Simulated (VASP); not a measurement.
Here is a VASP 6.6.1 calculation.

File POSCAR:

```
PtSe2
1.0
    3.7722852866      0.0000000000      0.0000000000
   -1.8861426433      3.2668948885      0.0000000000
    0.0000000000      0.0000000000      5.3387746858
Pt Se
1 2
Direct
    0.0000000000      0.0000000000      0.0000000000
    0.3333333333      0.6666666667      0.2398864153
    0.6666666667      0.3333333333      0.7601135847
```

Contents of INCAR.step1:

```
SYSTEM = PtSe2
ALGO = Normal ; EDIFF = 1E-5
ENCUT = 520 ; GGA = PE
ISIF = 2 ; ISMEAR = -1
KPAR = 4 ; LASPH = .TRUE.
LCHARG = .FALSE. ; LREAL = .FALSE.
LWAVE = .TRUE. ; NBANDS = 18
NELM = 100 ; PREC = Accurate
SIGMA = 0.02
```

The input INCAR.step2:

```
SYSTEM = PtSe2
ALGO = Normal ; EDIFF = 1E-7
ENCUT = 520 ; GGA = PE
HFSCREEN = 0.2079 ; ISIF = 2
ISMEAR = -1 ; ISTART = 1
KPAR = 4 ; LASPH = .TRUE.
LCHARG = .FALSE. ; LHFCALC = .TRUE.
LREAL = .FALSE. ; LWAVE = .FALSE.
NBANDS = 18 ; NELM = 100
PREC = Accurate ; PRECFOCK = Normal
SIGMA = 0.02
```

File KPOINTS:

```
k-points
0
G
  6 6 4
  0 0 0
```

Potentials or basis: VASP PAW PBE potentials, release 64 (Pt, Se).

Command:

```sh
$ cat potpaw_PBE.64/Pt/POTCAR potpaw_PBE.64/Se/POTCAR > POTCAR
$ cp INCAR.step1 INCAR
$ mpirun -np 4 vasp_std > vasp.out
$ cp INCAR.step2 INCAR
$ mpirun -np 4 vasp_std > vasp.out
```

Estimate the band gap on the k mesh.

0.33 eV (least direct gap 1.44 eV).

Predict the pressure.

-2.9 GPa.

Estimate the largest force.

0.322 eV/Å.

Forces in eV/Å, atoms in the order of the input:
```
Pt   0.000  0.000  0.000
Se   0.000  0.000 -0.322
Se   0.000  0.000  0.322
```

Caveat: the cell differs from its parent crystal (strain +1.2%); the PAW data sets were made with another functional, which shifts forces and pressure a little; spin-orbit coupling is left out, which moves the levels of the heavy elements. A k mesh can miss the band edges.

Time and hardware: the HSE06 single point behind this (3 atoms in its input) took 43 min (wall time) on 4 MPI ranks of Intel Xeon Platinum 8259CL (Skylake/Cascade Lake). The host was shared, so the time is rough.
